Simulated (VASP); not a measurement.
Write the native input for VASP 6.6.1 that does the following.

* Task: single point
* Functional: LDA
* Potentials or basis: VASP PAW LDA potentials, release 64 (Pb_d)
* Cutoff: 500 eV
* k mesh: 16 × 16 × 16
* Occupations: gaussian, width 0.1 eV
* Spin: no spin polarisation
* Dipole correction: no
* Further INCAR settings: ALGO = Normal; EDIFF = 1e-06; NBANDS = 13

The structure of Pb lies in POSCAR:

```
Pb
1.0
    0.0000000000      2.4392494610      2.4392494610
    2.4392494610      0.0000000000      2.4392494610
    2.4392494610      2.4392494610      0.0000000000
Pb
1
Direct
    0.0000000000      0.0000000000      0.0000000000
```

One way to write it, as run:

INCAR

```
PREC = Accurate
ENCUT = 500
EDIFF = 1E-6
ISMEAR = 0
SIGMA = 0.1
LREAL = F
LASPH = T
NELM = 120
ALGO = Normal
ISIF = 2
LWAVE = F
LCHARG = F
GGA = CA
NBANDS = 13
GGA_COMPAT = F
```

KPOINTS

```
Automatic mesh
0
Gamma
  16 16 16
```

Potentials or basis: VASP PAW LDA potentials, release 64 (Pb_d).

Launch:

```sh
$ cat potpaw_LDA.64/Pb_d/POTCAR > POTCAR
$ mpirun -np 1 vasp_std > vasp.out
```

Results of the run:

```yaml
Pressure: 0.1 GPa
Band_gap_on_the_k_mesh: zero (bands 7 and 8 overlap by 9.48 eV)
```

Caveat: spin-orbit coupling is left out, which moves the levels of the heavy elements.

Wall time 21 s on 1 thread of Intel Xeon 8481C (shared host), peak memory 0.17 GiB.
